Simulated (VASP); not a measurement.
The system is CaO.

```
Ca O
1.0
     0.00000    2.39755    2.39755
     2.39755    0.00000    2.39755
     2.39755    2.39755    0.00000
Ca O
1 1
Direct
  0.00000 0.00000 0.00000
  0.50000 0.50000 0.50000
```

Base run:

| Property | Result |
| --- | --- |
| Program | VASP 6.6.1 |
| Functional | HSE06 |
| Potentials or basis | VASP PAW PBE potentials, release 64 (Ca_sv, O) |
| Cutoff | 520 eV |
| k mesh | 6 × 6 × 6 |
| Occupations | gaussian, width 0.01 eV |
| Spin | no spin polarisation |

Its results: band gap on the k mesh 5.29 eV (least direct gap 5.72 eV); pressure 1.0 GPa.

Task: The run is repeated on the same cell with these changes: functional from HSE06 to PBE. What comes out?

Result: Band gap on the k mesh 3.63 eV (least direct gap 4.01 eV); pressure 3.1 GPa.

Caveats: the PAW data sets were made with another functional, which shifts forces and pressure a little (at least some runs); the cell stands under pressure (at least some runs).

A k mesh can miss the band edges.

Wall-clock times with 2 atoms in the input: PBE single point, 4.6 s; HSE06 single point, 13 min. They ran on one MPI rank of Intel Xeon 6975P-C (Granite Rapids). Launch command: `mpirun -np 1 vasp_std > vasp.out`. The times give a sense of scale, and aren't a controlled comparison. The hosts were shared, so the times are rough.
